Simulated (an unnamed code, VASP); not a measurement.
**SiSn2 in VASP and in the unnamed code**

```xyz
6
Lattice="4.4244 0.0000 0.0000 -2.2122 3.8316 0.0000 0.0000 0.0000 10.8761" Properties=species:S:1:pos:R:3 pbc="T T T"
Si    0.0000    0.0000    1.1828
Si    0.0000    0.0000    9.6934
Sn    2.2122    1.2772    2.0125
Sn    2.2122    1.2772    4.8797
Sn    0.0000    2.5544    8.8637
Sn    0.0000    2.5544    5.9964
```

Alike in both runs: functional PBE; k mesh 12 × 12 × 4; occupations gaussian, width 0.1 eV; no spin polarisation.

The unnamed code relaxed the structure, and its values are those at the end. VASP's run is a single point on that final structure, the one shown.

|  | VASP | unnamed code |
| --- | --- | --- |
| version | VASP 6.6.1 | unnamed code |
| potentials or method | VASP PAW PBE potentials, release 64 (Si, Sn_d) | scalar-relativistic, plane waves, PAW |
| plane-wave cutoff (eV) | 520 | 420 |
| valence electrons in the cell | 64 | 64 |

```tsv
	VASP	unnamed code	unnamed code less VASP
gap on the k mesh at the Fermi level (eV)	none	none	-
pressure (GPa)	-0.1	0.0	+0.05
```

A gap of «none» marks a metal or a gap that the smearing closes. The functional is the same, so the differences come from potentials, cutoffs and numerics.

Run times:

- unnamed code: 159 s of wall time on 1 thread of an Intel Xeon Platinum 8488C (Sapphire Rapids), started by `dft run input.yaml --threads 1 --pin off --max-ram 2560MiB --backend cpu --events-out ev --progress --plain --runs-dir out`.

Each time is that of a single run on a shared host, so it is rough. The unnamed code's time covers its whole relaxation, of 6 steps. The unnamed code was a development build. These times show the scale of the cost.
